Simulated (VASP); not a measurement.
# In (I4/mmm) in VASP: single point with PBE

Aim: the single point of In with PBE.

All numbers are computed with VASP 6.6.1; they aren't measurements. Logs are shortened: lines on timing, memory, paths and dates and some standing lists are left out, and cuts for length are marked.

## Step 1: The cell of the first run

Symmetry: I4/mmm, No. 139, tetragonal system. The conventional cell has a = 3.330 Å, b = 3.330 Å, c = 4.826 Å, α = 90.00°, β = 90.00°, γ = 90.00°. Within 4.4 Å of In (site symmetry 4/mmm) lie 12 In at 3.33 to 3.37 Å.

## Step 2: Single point, PBE

File INCAR:

```
SYSTEM = In
PREC     = Accurate       ! precision mode
ENCUT    = 520            ! plane-wave cutoff, eV
EDIFF    = 1E-6           ! SCF threshold, eV
ISMEAR   = 0              ! smearing method
SIGMA    = 0.1            ! smearing width, eV
LREAL    = .False.        ! projectors in reciprocal space
LASPH    = .True.         ! aspherical terms in the spheres
NELM     = 100            ! most SCF steps
ALGO     = Fast           ! electronic algorithm
ISIF     = 2              ! what is computed and relaxed
LWAVE    = .False.        ! write WAVECAR
LCHARG   = .False.        ! write CHGCAR
GGA      = PE             ! functional
NBANDS   = 12             ! bands
```

File KPOINTS:

```
regular mesh
0
Gamma
  6 6 6
  0 0 0
```

File POSCAR:

```
In
1.0
   -1.6647909954      1.6647909954      2.4130392221
    1.6647909954     -1.6647909954      2.4130392221
    1.6647909954      1.6647909954     -2.4130392221
In
1
Direct
    0.0000000000      0.0000000000      0.0000000000
```

Potentials or basis: VASP PAW PBE potentials, release 64 (In_d).

Run with:

```bash
> cat potpaw_PBE.64/In_d/POTCAR > POTCAR
> mpirun -np 1 vasp_std > vasp.out
```

OUTCAR:

```text
SYSTEM = In
   PREC = Accurate
   ENCUT = 520
   EDIFF = 1E-6
   ISMEAR = 0
   LREAL = .False.
   LASPH = .True.
   NELM = 100
   ISIF = 2
   GGA = PE

 ion  position               nearest neighbor table
   1  0.000  0.000  0.000-

  LATTYP: Found a body centered tetragonal cell.
 ALAT       =     3.3295819908
 C/A-ratio  =     1.4494547536

  Lattice vectors:

 A1 = (  -1.6647909954,   1.6647909954,   2.4130392221)
 A2 = (   1.6647909954,  -1.6647909954,   2.4130392221)
 A3 = (   1.6647909954,   1.6647909954,  -2.4130392221)

Analysis of symmetry for initial positions (statically):
=====================================================================
 Subroutine PRICEL returns:
 Original cell was already a primitive cell.

 Routine SETGRP: Setting up the symmetry group for a
 body centered tetragonal supercell.

 Subroutine GETGRP returns: Found 16 space group operations
 (whereof 16 operations were pure point group operations)
 out of a pool of 16 trial point group operations.

The static configuration has the point symmetry D_4h.

Analysis of symmetry for dynamics (positions and initial velocities):
=====================================================================
 Subroutine PRICEL returns:
 Original cell was already a primitive cell.

 Routine SETGRP: Setting up the symmetry group for a
 body centered tetragonal supercell.

 Subroutine GETGRP returns: Found 16 space group operations
 (whereof 16 operations were pure point group operations)
 out of a pool of 16 trial point group operations.

The dynamic configuration has the point symmetry D_4h.

 Subroutine INISYM returns: Found 16 space group operations
 (whereof 16 operations are pure point group operations),
 and found     1 'primitive' translations

----------------------------------------------------------------------------------------

                                     Primitive cell

  volume of cell :      26.7512

  direct lattice vectors                    reciprocal lattice vectors
    -1.664790995  1.664790995  2.413039222     0.000000000  0.300338001  0.207207573
     1.664790995 -1.664790995  2.413039222     0.300338001  0.000000000  0.207207573
     1.664790995  1.664790995 -2.413039222     0.300338001  0.300338001  0.000000000

  length of vectors
     3.371322649  3.371322649  3.371322649     0.364880656  0.364880656  0.424742075

  position of ions in fractional coordinates (direct lattice)
     0.000000000  0.000000000  0.000000000

[... 78 lines left out ...]
   NSW    =      0    number of steps for IOM
   IBRION =     -1    ionic relax: 0-MD 1-quasi-New 2-CG
   NFREE  =      0    steps in history (QN), initial steepest desc. (CG)
   ISIF   =      2    stress and relaxation
   ISYM   =      2    0-nonsym 1-usesym 2-fastsym
   POTIM  = 0.5000    time-step for ionic-motion
   TEBEG  =    0.0;   TEEND  =   0.0 temperature during run
   PSTRESS=    0.0 pullay stress
   NELECT =      13.0000    total number of electrons
   NUPDOWN=      -1.0000    fix difference up-down
   EMIN   =  10.00;   EMAX   =-10.00  energy-range for DOS
   EFERMI =   0.00;   METHOD = LEGACY
   ISMEAR =     0;   SIGMA  =   0.10  broadening in eV -4-tet -1-fermi 0-gaus
   EFERMI_NEDOS =   21; number of points for ismear=-14 and -15
   IALGO  =     68    algorithm
   IMIX   =      4    mixing-type and parameters
     AMIX     =   0.40;   BMIX     =  1.00
     AMIX_MAG =   1.60;   BMIX_MAG =  1.00
  volume/ion in A,a.u.               =      26.75       180.53
  Fermi-wavevector in a.u.,A,eV,Ry     =   1.287087  2.432242 22.539327  1.656594
  Thomas-Fermi vector in A             =   2.419123
   LORBIT       =      0    0 simple, 1 ext, 2 COOP (PROOUT), +10 PAW based schemes
   GGA     = PE    functional components
   LHFCALC =     F    Hartree Fock is set to
   AEXX    =    0.0000 exact exchange contribution
   IVDW    =     0    specifies the selected vdW correction
   LEPSILON=     F    determine dielectric tensor
   LRPA    =     F    only Hartree local field effects (RPA)
 non-spin polarized calculation
 RMM-DIIS sequential band-by-band and
 Gauss-broadening in eV      SIGMA  =   0.10
  energy-cutoff  :      520.00
  volume of cell :       26.75
 maximum number of plane-waves:       730
 NGX is ok and might be reduce to    28
   NGX = 13   NGY = 13   NGZ = 13

 number of electron      13.0000000 magnetization

 Free energy of the ion-electron system (eV)
  ---------------------------------------------------
  ext. energy  EPLUGINS =         0.00000000
  ---------------------------------------------------
  free energy    TOTEN  =        -2.58667323 eV

  energy without entropy =       -2.58528288  energy(sigma->0) =       -2.58597805

 E-fermi :   7.2147     XC(G=0): -10.1558

 val. band max:        7.0627810562   @ k =   0.3333   0.3333  -0.0000
 cond. band min:       7.2910847286   @ k =   0.3333   0.3333  -0.0000
 fundamental gap:      0.2283036724
 Fermi energy:         7.2147144575

 k-point     1 :       0.0000    0.0000    0.0000
  band No.  band energies     occupation
      1      -7.3851      2.00000
      2      -7.3601      2.00000
      3      -7.3601      2.00000
      4      -7.2280      2.00000
      5      -7.1882      2.00000
      6      -2.1272      2.00000
      7      17.6232      0.00000
      8      17.6232      0.00000
      9      17.6786      0.00000
     10      18.7408      0.00000
     11      21.0530      0.00000
     12      21.0874      0.00000
[... 331 lines left out ...]
 k-point    24 :      -0.1667   -0.3333    0.1667
  band No.  band energies     occupation
      1      -7.4421      2.00000
      2      -7.3342      2.00000
      3      -7.2476      2.00000
      4      -7.2076      2.00000
      5      -7.1020      2.00000
      6       0.0481      2.00000
      7      10.0013      0.00000
      8      13.8133      0.00000
      9      13.9122      0.00000
     10      16.4511      0.00000
     11      19.6380      0.00000
     12      23.8469      0.00000

 [... further k-points ...]
[... 5 lines left out ...]
  --------------------------------------------------------------------------------------
  -------------------------------------------------------------------------------------
  Total       -0.0343896     -0.0343896     -0.0278135      0.0000000      0.0000000      0.0000000
  in kB       -2.0596549     -2.0596549     -1.6658013      0.0000000      0.0000000      0.0000000
  external PRESSURE =      -1.9283704 kB  Pullay stress =       0.0000000 kB

 VOLUME and BASIS-vectors are now :
 -----------------------------------------------------------------------------
  energy-cutoff  :      520.00
  volume of cell :       26.75
      direct lattice vectors                 reciprocal lattice vectors
    -1.664790995  1.664790995  2.413039222     0.000000000  0.300338001  0.207207573
     1.664790995 -1.664790995  2.413039222     0.300338001  0.000000000  0.207207573
     1.664790995  1.664790995 -2.413039222     0.300338001  0.300338001  0.000000000

 POSITION                                       TOTAL-FORCE (eV/Angst)
 -----------------------------------------------------------------------------------
      0.00000      0.00000      0.00000         0.000000     -0.000000      0.000000
 -----------------------------------------------------------------------------------
    total drift:                                0.000000      0.000000      0.000000

  FREE ENERGIE OF THE ION-ELECTRON SYSTEM (eV)
  ---------------------------------------------------
  free  energy   TOTEN  =        -2.5866732328 eV

  energy  without entropy=       -2.5852828767  energy(sigma->0) =       -2.58597805
```

OSZICAR:

```text
N       E                     dE             d eps       ncg     rms          rms(c)
DAV:   1     0.788786771837E+02    0.78879E+02   -0.63273E+03   724   0.136E+03
DAV:   2     0.117539094849E+01   -0.77703E+02   -0.75834E+02   760   0.294E+02
DAV:   3    -0.252410647950E+01   -0.36995E+01   -0.36849E+01   868   0.642E+01
DAV:   4    -0.261149254502E+01   -0.87386E-01   -0.87366E-01   984   0.996E+00
DAV:   5    -0.261421466850E+01   -0.27221E-02   -0.27221E-02   960   0.146E+00    0.219E+00
RMM:   6    -0.259104453655E+01    0.23170E-01   -0.30306E-02   877   0.273E+00    0.116E+00
RMM:   7    -0.258672716252E+01    0.43174E-02   -0.12400E-02   863   0.144E+00    0.252E-01
RMM:   8    -0.258659353066E+01    0.13363E-03   -0.17271E-03   935   0.683E-01    0.550E-02
RMM:   9    -0.258665812659E+01   -0.64596E-04   -0.56152E-04  1043   0.274E-01    0.472E-02
RMM:  10    -0.258666559883E+01   -0.74722E-05   -0.18059E-04   969   0.251E-01    0.941E-03
RMM:  11    -0.258667192014E+01   -0.63213E-05   -0.82043E-05  1137   0.101E-01    0.116E-02
RMM:  12    -0.258667351840E+01   -0.15983E-05   -0.14437E-05   957   0.457E-02    0.289E-02
RMM:  13    -0.258667323282E+01    0.28558E-06   -0.35753E-06   856   0.311E-02
   1 F= -.25866732E+01 E0= -.25859781E+01  d E =-.139036E-02
```

It used 18 s of CPU time on 1 thread of AMD EPYC 7R13 Processor (Zen 3), with other jobs on the host.

What came out:

```yaml
Free_energy: -2.5867 eV
Pressure: -0.2 GPa
```

Caveat: the k points lie up to 0.44 Å⁻¹ apart; spin-orbit coupling is left out, which moves the levels of the heavy elements.
